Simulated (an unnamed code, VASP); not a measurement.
## Two plane-wave programs on MgF2

```
Mg F
1.0
     0.00000    2.44839    2.44839
     2.44839    0.00000    2.44839
     2.44839    2.44839    0.00000
Mg F
1 2
Direct
  0.00000 0.00000 0.00000
  0.25000 0.25000 0.25000
  0.75000 0.75000 0.75000
```

Change from the starting cell: volume scaled by 0.94, PAW files.

Alike in both runs: task single point; functional PBE; k mesh 11 × 11 × 11; occupations fermi-dirac, width 0.08 eV; no spin polarisation.

|  | VASP | unnamed code |
| --- | --- | --- |
| version | VASP 6.6.1 | unnamed code |
| potentials or method | VASP PAW PBE potentials, release 64 (Mg, F) | PAW with the unnamed code's default frozen-core files, scalar-relativistic |
| plane-wave cutoff (eV) | 600 | 420 |
| valence electrons in the cell | 16 | 24 |

The unnamed code gave:

* gap on the k mesh at the Fermi level (eV): 6.62
* pressure (GPa): 7.4

Problem. Which values does VASP return?

Solution. gap on the k mesh at the Fermi level (eV): 6.58; pressure (GPa): 6.2.

With one functional, cell and mesh, what is left measures potentials, basis and numerics. VASP's potentials hold 16 valence electrons a cell and the unnamed code's 24, so a difference there can come from the potentials and not from the codes.

Cost of the runs:

- unnamed code: 9.2 s of wall time on 1 thread of an Intel Xeon Platinum 8488C (Sapphire Rapids), started by `dft run input.yaml --threads 1 --pin off --max-ram 3072MiB --backend cpu --events-out ev --progress --plain --runs-dir out`.

Each run was timed once on a host shared with other jobs, which can slow it. A run may also have computed things that aren't shown. The unnamed code was a development build.
